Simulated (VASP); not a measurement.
## ZnO: single point with PBE

Crystal: ZnO.

```
CELL_PARAMETERS angstrom
3.24931 0.00000 0.00000
-1.62465 2.81398 0.00000
0.00000 0.00000 5.20571
ATOMIC_POSITIONS crystal
Zn 0.33333 0.66667 0.50000
Zn 0.66667 0.33333 0.00000
O 0.66667 0.33333 0.37901
O 0.33333 0.66667 0.87901
```

```json
{"Program": "VASP 6.6.1", "Task": "single point", "Functional": "PBE", "Potentials or basis": "VASP PAW PBE potentials, release 64 (Zn, O)", "Cutoff": "600 eV", "k mesh": "6 × 6 × 4", "Occupations": "gaussian, width 0.01 eV", "Spin": "no spin polarisation"}
```

```yaml
Pressure: 5.8 GPa
Largest_force: 0.074 eV/Å
Band_gap_on_the_k_mesh: 0.79 eV
```

Forces on the atoms (eV/Å):
```
Zn   0.000  0.000 -0.074
Zn   0.000  0.000 -0.074
O    0.000  0.000  0.074
O    0.000  0.000  0.074
```

Stress tensor (GPa, compression positive):
```
5.23 0.00 0.00
0.00 5.23 0.00
0.00 0.00 6.97
```

Levels at points of the mesh, in eV from the valence-band top:
| k point | band 15 | band 16 | band 17 | band 18 | band 19 | band 20 | band 21 | band 22 |
| --- | --- | --- | --- | --- | --- | --- | --- | --- |
| (0.00, 0.00, 0.00) | -0.81 | -0.07 | 0.00 | 0.00 | 0.79 | 5.21 | 8.26 | 12.85 |
| (0.50, 0.00, 0.00) | -2.82 | -2.28 | -1.28 | -0.83 | 5.77 | 6.86 | 7.62 | 8.48 |
| (0.00, 0.00, 0.50) | -0.40 | -0.40 | -0.40 | -0.40 | 3.46 | 3.46 | 10.12 | 10.12 |
| (0.50, 0.00, 0.50) | -1.51 | -1.51 | -1.35 | -1.35 | 5.72 | 5.72 | 8.42 | 8.42 |

Wall time 52 s on 1 thread of Intel(R) Xeon(R) Processor (Emerald Rapids) (shared host), peak memory 0.18 GiB.

Caveat: the cell stands under pressure; semilocal functionals underestimate gaps, and a narrow one can read as zero.
